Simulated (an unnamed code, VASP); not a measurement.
**MoSe2: VASP beside the unnamed code**

The input INCAR:

```
  PREC = Accurate
  ENCUT = 400
  EDIFF = 1E-6
  ISMEAR = 0
  SIGMA = 0.02
  LREAL = F
  LASPH = T
  NELM = 120
  ALGO = Normal
  ISIF = 2
  LWAVE = F
  LCHARG = F
  LDIPOL = T
  IDIPOL = 3
  DIPOL = 0.5 0.5 0.500
  GGA = PE
  IVDW = 12
  NBANDS = 20
  GGA_COMPAT = F
  NELMDL = -8
```

File KPOINTS:

```
regular mesh
0
Gamma
  9 9 1
```

File POSCAR:

```
MoSe2
1.0
    3.4130000000      0.0000000000      0.0000000000
   -1.7065000000      2.9557447031      0.0000000000
    0.0000000000      0.0000000000     32.6832869434
Se Mo
2 1
Direct
    0.3333333333      0.6666666667      0.4487391438
    0.3333333333      0.6666666667      0.5512380144
    0.0000000000      0.0000000000      0.4999876484
```

Input for the unnamed code:

```yaml
crystal:
  lattice:
    - [3.413, 0.0, 0.0]
    - [-1.7065, 2.9557447031, 0.0]
    - [0.0, 0.0, 32.6832869434]
  atoms:
    - { symbol: Se, position: [0.3333333333, 0.6666666667, 0.4487391438] }
    - { symbol: Mo, position: [0.0, 0.0, 0.4999876484] }
    - { symbol: Se, position: [0.3333333333, 0.6666666667, 0.5512380144] }
  periodic: [true, true, false]
basis:
  ecutwfc: 420
kpoints:
  mp_grid: { grid: [9, 9, 1] }
hamiltonian:
  xc: pbe
  pseudopotentials: { kind: paw, paw: { folder: soft_1 } }
  dispersion: d3bj
scf:
  occupations: { method: gaussian, width: 0.02 }
output:
  forces: true
  stress: true
  eigenvalues: true
```

Alike in both runs: task single point; functional PBE; dispersion D3(BJ); k mesh 9 × 9 × 1; occupations gaussian, width 0.02 eV; no spin polarisation.

|  | VASP | unnamed code |
| --- | --- | --- |
| version | VASP 6.6.1 | unnamed code |
| potentials or method | VASP PAW PBE potentials, release 64 (Se, Mo_sv), cutoff 400 eV | scalar-relativistic, plane waves, PAW |
| valence electrons in the cell | 26 | 46 |

```tsv
	VASP	unnamed code	unnamed code less VASP
gap on the k mesh at the Fermi level (eV)	1.24	1.24	0.000
least direct gap on the mesh (eV)	1.24	1.24	0.000
rms of the force components (eV/Å)	0.297	0.312	+0.0152
```

VASP's potentials hold 26 valence electrons a cell and the unnamed code's 46, so a difference there can come from the potentials and not from the codes. The unnamed code's warnings: structure snapped to symmetry.

Time and hardware:

- unnamed code: 11 s of wall time on 2 threads of an Arm Neoverse N1, started by `dft run input.yaml --threads 2 --pin off --max-ram 6144MiB --backend cpu --events-out ev --progress --plain --runs-dir out`.

Each time is that of a single run on a shared host, so it is rough. A time includes anything else that the run computed. The unnamed code was a development build. These times show the scale of the cost.
